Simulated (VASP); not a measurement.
# Ag (P6_3/mmc) in VASP: further runs, part 2 of 2

VASP 6.6.1.

### 3 Electric field gradients, LDA (equal xx and yy strain of -3 %)

INCAR reads:

```
SYSTEM = Ag
  PREC = Accurate
  ENCUT = 400
  EDIFF = 1E-8
  ISMEAR = -1
  SIGMA = 0.08
  LREAL = .FALSE.
  LASPH = .TRUE.
  NELM = 120
  ALGO = Normal
  ISIF = 2
  LWAVE = .FALSE.
  LCHARG = .FALSE.
  LEFG = .TRUE.
  NBANDS = 30
  GGA_COMPAT = .FALSE.
```

KPOINTS reads:

```
regular mesh
0
G
  14 14 4
  0 0 0
```

POSCAR reads:

```
Ag
1.0
    2.7996129413      0.0000000000      0.0000000000
   -1.3998064707      2.4245359280      0.0000000000
    0.0000000000      0.0000000000     10.0000000000
Ag
4
Direct
    0.3333333333      0.6666666667      0.2500000000
    0.6666666667      0.3333333333      0.7500000000
    0.0000000000      0.0000000000      0.0000000000
    0.0000000000      0.0000000000      0.5000000000
```

Potentials or basis: VASP PAW LDA potentials, release 64 (Ag).

The run is started by

```bash
cat potpaw_LDA.64/Ag/POTCAR > POTCAR
mpirun -np 1 vasp_std > vasp.out
```

OUTCAR:

```text
SYSTEM = Ag
   PREC = Accurate
   ENCUT = 400
   EDIFF = 1E-8
   ISMEAR = -1
   LREAL = .FALSE.
   LASPH = .TRUE.
   NELM = 120
   ISIF = 2

 ion  position               nearest neighbor table
   1  0.333  0.667  0.250-   3 2.98   4 2.98   3 2.98   4 2.98   3 2.98   4 2.98
   2  0.667  0.333  0.750-   3 2.98   4 2.98   3 2.98   4 2.98   3 2.98   4 2.98
   3  0.000  0.000  0.000-   1 2.98   2 2.98   2 2.98   1 2.98   2 2.98   1 2.98
   4  0.000  0.000  0.500-   1 2.98   2 2.98   2 2.98   1 2.98   2 2.98   1 2.98

  LATTYP: Found a hexagonal cell.
 ALAT       =     2.7996129413
 C/A-ratio  =     3.5719223370

  Lattice vectors:

 A1 = (   2.7996129413,   0.0000000000,   0.0000000000)
 A2 = (  -1.3998064707,   2.4245359280,   0.0000000000)
 A3 = (   0.0000000000,   0.0000000000,  10.0000000000)

Analysis of symmetry for initial positions (statically):
[... 1000 lines left out ...]
     -0.00000      1.61636      2.50000        -0.000000      0.000000      0.000000
      1.39981      0.80818      7.50000        -0.000000     -0.000000      0.000000
      0.00000      0.00000      0.00000         0.000000      0.000000      0.000000
      0.00000      0.00000      5.00000         0.000000      0.000000      0.000000
 -----------------------------------------------------------------------------------
    total drift:                                0.000000     -0.000000      0.000000

  FREE ENERGIE OF THE ION-ELECTRON SYSTEM (eV)
  ---------------------------------------------------
  free  energy   TOTEN  =       -14.9354705412 eV

  energy  without entropy=      -14.9078994696  energy(sigma->0) =      -14.92168501

 Electric field gradients (V/A^2)
---------------------------------------------------------------------
 ion       V_xx      V_yy      V_zz      V_xy      V_xz      V_yz
---------------------------------------------------------------------
   1     -11.335   -11.336    22.671    -0.001     0.000     0.000
   2     -11.335   -11.336    22.671    -0.001     0.000     0.000
   3     -10.571   -10.573    21.144    -0.001    -0.000     0.000
   4     -10.571   -10.573    21.144    -0.001     0.000    -0.000
---------------------------------------------------------------------

 Electric field gradients after diagonalization (V/A^2)
 (convention: |V_zz| > |V_xx| > |V_yy|)
----------------------------------------------------------------------
 ion       V_xx      V_yy      V_zz     asymmetry (V_yy - V_xx)/ V_zz
----------------------------------------------------------------------
   1     -11.337   -11.334    22.671       0.000
   2     -11.337   -11.334    22.671       0.000
   3     -10.574   -10.570    21.144       0.000
   4     -10.574   -10.570    21.144       0.000
----------------------------------------------------------------------

           NMR quadrupolar parameters

 Cq : quadrupolar parameter    Cq=e*Q*V_zz/h
 eta: asymmetry parameters     (V_yy - V_xx)/ V_zz
 Q  : nuclear electric quadrupole moment in mb (millibarn)
----------------------------------------------------------------------
 ion       Cq(MHz)       eta       Q (mb)
----------------------------------------------------------------------
   1       0.055       0.000       1.000
   2       0.055       0.000       1.000
   3       0.051       0.000       1.000
   4       0.051       0.000       1.000
----------------------------------------------------------------------
```

OSZICAR:

```text
N       E                     dE             d eps       ncg     rms          rms(c)
DAV:   1     0.249989928441E+03    0.24999E+03   -0.19398E+04  4392   0.118E+03
DAV:   2    -0.107709426105E+02   -0.26076E+03   -0.24791E+03  4518   0.295E+02
DAV:   3    -0.161718618793E+02   -0.54009E+01   -0.53743E+01  5030   0.481E+01
DAV:   4    -0.161949640722E+02   -0.23102E-01   -0.23100E-01  4638   0.314E+00
DAV:   5    -0.161952048657E+02   -0.24079E-03   -0.24079E-03  4962   0.337E-01    0.113E+01
DAV:   6    -0.149940862700E+02    0.12011E+01   -0.36713E+00  4572   0.157E+01    0.712E+00
DAV:   7    -0.149517862609E+02    0.42300E-01   -0.36348E-02  4842   0.119E+00    0.379E+00
DAV:   8    -0.149354355598E+02    0.16351E-01   -0.24218E-03  4632   0.438E-01    0.125E-01
DAV:   9    -0.149354575192E+02   -0.21959E-04   -0.10160E-04  4914   0.148E-01    0.279E-02
DAV:  10    -0.149354699210E+02   -0.12402E-04   -0.86142E-06  4770   0.191E-02    0.132E-02
DAV:  11    -0.149354705459E+02   -0.62492E-06   -0.21498E-06  4764   0.139E-02    0.169E-03
DAV:  12    -0.149354705407E+02    0.51423E-08   -0.13037E-07  4800   0.601E-03    0.826E-04
DAV:  13    -0.149354705412E+02   -0.46566E-09   -0.12065E-08  2844   0.135E-03
   1 F= -.14935471E+02 E0= -.14921685E+02  d E =-.275711E-01
```

stdout:

```text
POSCAR found type information on POSCAR Ag
 POSCAR found :  1 types and       4 ions
 scaLAPACK will be used
 LDA part: xc-table for (Slater(with rela. corr.)+CA(PZ))
 , standard interpolation
 POSCAR, INCAR and KPOINTS ok, starting setup
 FFT: planning ... GRIDC
 FFT: planning ... GRID_SOFT
 FFT: planning ... GRID
 WAVECAR not read
 entering main loop
ion   1

ion   2

ion   3

ion   4
```

Run time: 82 s. Hardware: 1 thread of Intel Xeon 8481C, shared host; peak memory 0.19 GiB.

What came out:

| Item | Value |
| --- | --- |
| Free energy | -14.9355 eV |
| Pressure | -5.8 GPa |
| Band gap on the k mesh | zero (bands 22 and 23 overlap by 6.38 eV) |
| Largest electric field gradient by atom | Ag +22.7, +21.1 (each value once) V/Å² |

Electric field gradients, principal values (V/Å²):
```
atom    least   middle  greatest (by size)
1 Ag  -11.334  -11.337              22.671
2 Ag  -11.334  -11.337              22.671
3 Ag  -10.570  -10.574              21.144
4 Ag  -10.570  -10.574              21.144
```

Caveat: the cell differs from its parent crystal (equal xx and yy strain of -3 %); the stress differs along the axes, from -11 to -3 GPa; without QUAD_EFG the Cq values of the log hold for a quadrupole moment of 1 mb, not for the nuclei.

### 4 Electric field gradients, LDA (equal xx and yy strain of -1 %)

INCAR reads:

```
ALGO = Normal ; EDIFF = 1E-8
ENCUT = 400 ; GGA_COMPAT = False
ISIF = 2 ; ISMEAR = -1
LASPH = True ; LCHARG = False
LEFG = True ; LREAL = False
LWAVE = False ; NBANDS = 30
NELM = 120 ; PREC = Accurate
SIGMA = 0.08
```

KPOINTS reads:

```
k-points
0
Gamma
  14 14 4
```

POSCAR, as its differences from that of step 3:

```diff
@@ -2,4 +2,4 @@
 1.0
-    2.7996129413      0.0000000000      0.0000000000
-   -1.3998064707      2.4245359280      0.0000000000
+    2.8573369195      0.0000000000      0.0000000000
+   -1.4286684598      2.4745263596      0.0000000000
     0.0000000000      0.0000000000     10.0000000000
```

Potentials or basis: VASP PAW LDA potentials, release 64 (Ag).

The run is started by

```bash
cat potpaw_LDA.64/Ag/POTCAR > POTCAR
mpirun -np 1 vasp_std > vasp.out
```

OUTCAR:

```text
EDIFF = 1E-8
   ENCUT = 400
   ISIF = 2
   ISMEAR = -1
   LASPH = True
   LREAL = False
   NELM = 120
   PREC = Accurate

 ion  position               nearest neighbor table
   1  0.333  0.667  0.250-   3 3.00   4 3.00   3 3.00   4 3.00   3 3.00   4 3.00
   2  0.667  0.333  0.750-   3 3.00   4 3.00   3 3.00   4 3.00   3 3.00   4 3.00
   3  0.000  0.000  0.000-   1 3.00   2 3.00   2 3.00   1 3.00   2 3.00   1 3.00
   4  0.000  0.000  0.500-   1 3.00   2 3.00   2 3.00   1 3.00   2 3.00   1 3.00

  LATTYP: Found a hexagonal cell.
 ALAT       =     2.8573369195
 C/A-ratio  =     3.4997622898

  Lattice vectors:

 A1 = (   2.8573369195,   0.0000000000,   0.0000000000)
[... 1021 lines left out ...]
---------------------------------------------------------------------
   1      -7.069    -7.068    14.137     0.001     0.000    -0.000
   2      -7.069    -7.068    14.137     0.001     0.000    -0.000
   3      -6.474    -6.473    12.948     0.001     0.000    -0.000
   4      -6.474    -6.473    12.948     0.001    -0.000     0.000
---------------------------------------------------------------------

 Electric field gradients after diagonalization (V/A^2)
 (convention: |V_zz| > |V_xx| > |V_yy|)
----------------------------------------------------------------------
 ion       V_xx      V_yy      V_zz     asymmetry (V_yy - V_xx)/ V_zz
----------------------------------------------------------------------
   1      -7.070    -7.067    14.137       0.000
   2      -7.070    -7.067    14.137       0.000
   3      -6.475    -6.473    12.948       0.000
   4      -6.475    -6.473    12.948       0.000
----------------------------------------------------------------------

           NMR quadrupolar parameters

 Cq : quadrupolar parameter    Cq=e*Q*V_zz/h
 eta: asymmetry parameters     (V_yy - V_xx)/ V_zz
 Q  : nuclear electric quadrupole moment in mb (millibarn)
----------------------------------------------------------------------
 ion       Cq(MHz)       eta       Q (mb)
----------------------------------------------------------------------
   1       0.034       0.000       1.000
   2       0.034       0.000       1.000
   3       0.031       0.000       1.000
   4       0.031       0.000       1.000
----------------------------------------------------------------------
```

stdout:

```text
POSCAR found type information on POSCAR Ag
 POSCAR found :  1 types and       4 ions
 scaLAPACK will be used
 LDA part: xc-table for (Slater(with rela. corr.)+CA(PZ))
 , standard interpolation
 POSCAR, INCAR and KPOINTS ok, starting setup
 FFT: planning ... GRIDC
 FFT: planning ... GRID_SOFT
 FFT: planning ... GRID
 WAVECAR not read
 entering main loop
ion   1

ion   2

ion   3

ion   4
```

It took 85 s on 1 thread of Intel Xeon 8481C, shared host; peak memory 0.2 GiB.

Results:

| Property | Result |
| --- | --- |
| Free energy | -14.8428 eV |
| Pressure | -9.8 GPa |
| Band gap on the k mesh | zero (bands 22 and 23 overlap by 6.14 eV) |
| Largest electric field gradient by atom | Ag +14.1, +12.9 (each value once) V/Å² |

Stress tensor (GPa, compression positive):
```
 -8.16   0.00   0.00
  0.00  -8.16   0.00
  0.00   0.00 -13.13
```

Electric field gradients, principal values (V/Å²):
```
atom   least  middle  greatest (by size)
1 Ag  -7.067  -7.070              14.137
2 Ag  -7.067  -7.070              14.137
3 Ag  -6.473  -6.475              12.948
4 Ag  -6.473  -6.475              12.948
```

Caveat: the cell differs from its parent crystal (equal xx and yy strain of -1 %); the cell stands under tension; without QUAD_EFG the Cq values of the log hold for a quadrupole moment of 1 mb, not for the nuclei.
